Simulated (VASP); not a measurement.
Runs of VASP 6.6.1 on Mo. The typed cell holds 1 atom: a = 2.825 Å, b = 2.722 Å, c = 2.538 Å, α = 89.36°, β = 92.00°, γ = 122.00°. 

```csv
task,level,cell,k mesh,cutoff (eV),grid for exact exchange (PRECFOCK),share of exact exchange,screening parameter,gap on the mesh (eV),pressure (GPa)
single point,HSE06,as given,6 × 6 × 5,520,Normal,0.25,0.2079 1/Å,none,-1.1
relaxation of cell and atoms,PBEsol,relaxed,11 × 11 × 10,600,-,-,-,none,0.1
relaxation of cell and atoms,PBEsol,relaxed to 2 GPa,11 × 11 × 10,600,-,-,-,none,2.0
single point,PBEsol-based global hybrid with 25 % exact exchange,as given,6 × 6 × 5,520,Normal,0.25,-,none,(a)
```

Alike in all rows: potentials or basis VASP PAW PBE potentials, release 64 (Mo_sv); no spin polarisation; smearing fermi-dirac 0.05 eV.

**Question.** Fill in the values left out.

**Answer.** (a) -6.4.

Caveats: some runs use coarse meshes; the PAW data sets were made with another functional, which shifts forces and pressure a little; the cell is relaxed towards a set pressure, so the run minimises the enthalpy, not the energy (at least some runs).

A k mesh can miss the band edges, and the runs leave out spin-orbit coupling on Mo.

A gap of «none» marks levels without a gap at the run's occupations.

Timing: 4 timed runs behind this needed 15 min to 1.8 h of wall time each, on one MPI rank of Intel Xeon 8259CL or Intel Xeon Platinum 8559C (Emerald Rapids). Among them: PBEsol cell relaxation (2 runs), 15 min each; HSE06 single point, 1.8 h. Launch command: `mpirun -np 1 vasp_std > vasp.out`. The times give a sense of scale, and aren't a controlled comparison. The hosts were shared with other jobs.
